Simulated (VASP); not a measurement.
Runs of VASP 6.6.1 on GaCo. The structure is that of space group Pm-3m (No. 221), or close to it. The cells are those of the table. 

| level | cell | gap on the mesh (eV) | pressure (GPa) | moment (μB) |
| --- | --- | --- | --- | --- |
| PBEsol | a = 2.882 Å, 2 atoms | none | (a) | 0.01 |
| PBE | a = 2.938 Å, 2 atoms | none | (c) | 0.16 |
| PBE | a = 2.975 Å, 2 atoms | none | (b) | 0.22 |
| PBE | a = 2.882 Å, 2 atoms | none | 0.2 | 0.03 |

Alike in all rows: task single point; potentials or basis VASP PAW PBE potentials, release 64 (Ga_d, Co); spin collinear; k mesh 20 × 20 × 20; cutoff (eV) 520; smearing gaussian 0.1 eV.

Q: Fill in the values left out.

A: (a) -7.8; (b) -13.0; (c) -8.6.

Caveats: the cell stands under tension (at least some runs); the PAW data sets were made with another functional, which shifts forces and pressure a little (at least some runs).

A k mesh can miss the band edges, and the runs leave out spin-orbit coupling on Ga.

A gap of «none» marks levels without a gap at the run's occupations.

Wall time of the runs with 2 atoms in the input: PBEsol single point, 2.1 min; PBE single point (3 runs), 2 to 5.6 min each. They ran on one MPI rank of AMD EPYC 9R45 (Zen 5) or Intel Xeon Platinum 8259CL (Skylake/Cascade Lake). Each time covers all that its run computed. The hosts were shared with other jobs, which can slow a run.
